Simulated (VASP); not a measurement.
Input of a VASP 6.6.1 run:

POSCAR

```
PtSeO
1.0
    3.4379100751      0.0000000000      0.0000000000
   -1.7189550376      2.9773174610      0.0000000000
    0.0000000000      0.0000000000     29.2963762120
Pt O Se
1 1 1
Direct
    0.0000000000      0.0000000000      0.3114578267
    0.3333333333      0.6666666667      0.3434677413
    0.6666666667      0.3333333333      0.2666901228
```

File INCAR.step1:

```
PREC = Accurate
ENCUT = 520
ISMEAR = -1
SIGMA = 0.02
LREAL = F
LASPH = T
NELM = 80
LDIPOL = T
IDIPOL = 3
DIPOL = 0.5 0.5 0.307
NBANDS = 18
GGA = PE
ALGO = Normal
EDIFF = 1E-4
LWAVE = T
LCHARG = F
```

File INCAR.step2:

```
PREC = Accurate
ENCUT = 520
EDIFF = 1E-6
ISMEAR = -1
SIGMA = 0.02
LREAL = F
LASPH = T
NELM = 80
ALGO = Normal
ISIF = 2
LWAVE = F
LCHARG = F
LDIPOL = T
IDIPOL = 3
DIPOL = 0.5 0.5 0.307
METAGGA = R2SCAN
LMIXTAU = T
NBANDS = 18
ISTART = 1
```

The input KPOINTS:

```
regular mesh
0
Gamma
  12 12 1
```

Potentials or basis: VASP PAW PBE potentials, release 64 (Pt, O, Se).

Command:

```bash
$ cat potpaw_PBE.64/Pt/POTCAR potpaw_PBE.64/O/POTCAR potpaw_PBE.64/Se/POTCAR > POTCAR
$ cp INCAR.step1 INCAR
$ mpirun -np 1 vasp_std > vasp.out
$ cp INCAR.step2 INCAR
$ mpirun -np 1 vasp_std > vasp.out
```

(1) What does it give for the band gap on the k mesh?

(2) Predict the largest force.

## Answers

(1) 1.00 eV (least direct gap 1.42 eV).

(2) 0.044 eV/Å.

Caveat: the PAW data sets were made with another functional, which shifts forces and pressure a little; spin-orbit coupling is left out, which moves the levels of the heavy elements.

Cost: the r2SCAN single point behind this (3 atoms in its input) took 8.5 min of wall time on one MPI rank of Intel Xeon 6975P-C (Granite Rapids). The host was shared, so the time is rough.
